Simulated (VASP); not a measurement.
Crystal: CrPbO3.

```
Cr Pb O
1.0
     3.91706    0.00000    0.00000
     0.00000    3.91706    0.00000
     0.00000    0.00000    3.91706
Cr Pb O
1 1 3
Direct
  0.00000 0.00000 0.00000
  0.50000 0.50000 0.50000
  0.00000 0.00000 0.50000
  0.00000 0.50000 0.00000
  0.50000 0.00000 0.00000
```

Base run:

* Program: VASP 6.6.1
* Functional: LDA
* Potentials or basis: VASP PAW LDA potentials, release 64 (Cr_pv, Pb_d, O)
* Cutoff: 600 eV
* k mesh: 7 × 7 × 7
* Occupations: fermi-dirac, width 0.1 eV
* Spin: collinear spin, ferromagnetic start
* Starting moments: [3.9, 0.0, 0.0, 0.0, 0.0] μB
* Hubbard terms: Cr d U = 7.0 eV

Its results: pressure -6.9 GPa; net moment 2.08 μB per cell; site moments Cr +2.79; Pb -0.07; O -0.21 μB.

Q: The run is repeated on the same cell with these changes: hubbard terms from Cr d U = 7.0 eV to Cr d U = 1.0 eV. What comes out?

A: Pressure -16.0 GPa; net moment 2.00 μB per cell; site moments Cr +2.03; Pb -0.01; O -0.04 μB.

Caveats: the cell stands under tension; a cell with one magnetic atom can't hold antiferromagnetic order, which such compounds often take.

Of two timed runs behind this (LDA+U single point; inputs of 5 atoms), the shorter took 62 s of wall time and the longer 68 s, on one MPI rank of Intel Xeon Platinum 8488C (Sapphire Rapids). Launch command: `mpirun -np 1 vasp_std > vasp.out`. The hosts were shared, so the times are rough.
